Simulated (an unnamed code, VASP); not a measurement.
## TiAl3: VASP beside the unnamed code

```
CELL_PARAMETERS angstrom
3.88912 0.00000 0.00000
0.00000 3.88912 0.00000
0.00000 0.00000 3.82989
ATOMIC_POSITIONS crystal
Ti 0.00000 0.00000 0.00000
Al 0.50000 0.50000 0.00000
Al 0.50000 0.00000 0.50000
Al 0.00000 0.50000 0.50000
```

Change from the starting cell: strain -0.015 along x and y, -0.030 along z, atoms carried along.

Alike in both runs: task single point; functional PBEsol; k mesh 12 × 12 × 12; occupations gaussian, width 0.15 eV; no spin polarisation.

```csv
,VASP,unnamed code
version,VASP 6.6.1,unnamed code
potentials or method,"VASP PAW PBE potentials, release 64 (Ti_sv, Al)","scalar-relativistic, plane waves, PAW"
plane-wave cutoff (eV),520,420
valence electrons in the cell,21,21
```

```csv
,VASP,unnamed code,unnamed code less VASP
gap on the k mesh at the Fermi level (eV),none,none,-
pressure (GPa),7.9,7.7,-0.14
"traceless stress, the component that is largest in VASP (GPa)",1.48,1.48,-0.002
```

VASP's potentials were made for PBE, not for PBEsol. A gap of «none» marks a metal or a gap that the smearing closes.

Cost of the runs:

- unnamed code: 3.8 s of wall time on 2 threads of an Arm Neoverse V2, started by `dft run input.yaml --threads 2 --pin off --max-ram 5120MiB --backend cpu --events-out ev --progress --plain --runs-dir out`.

Each run was timed once on a host shared with other jobs, which can slow it. A run may also have computed things that aren't shown. The unnamed code was a development build. These times show the scale of the cost.
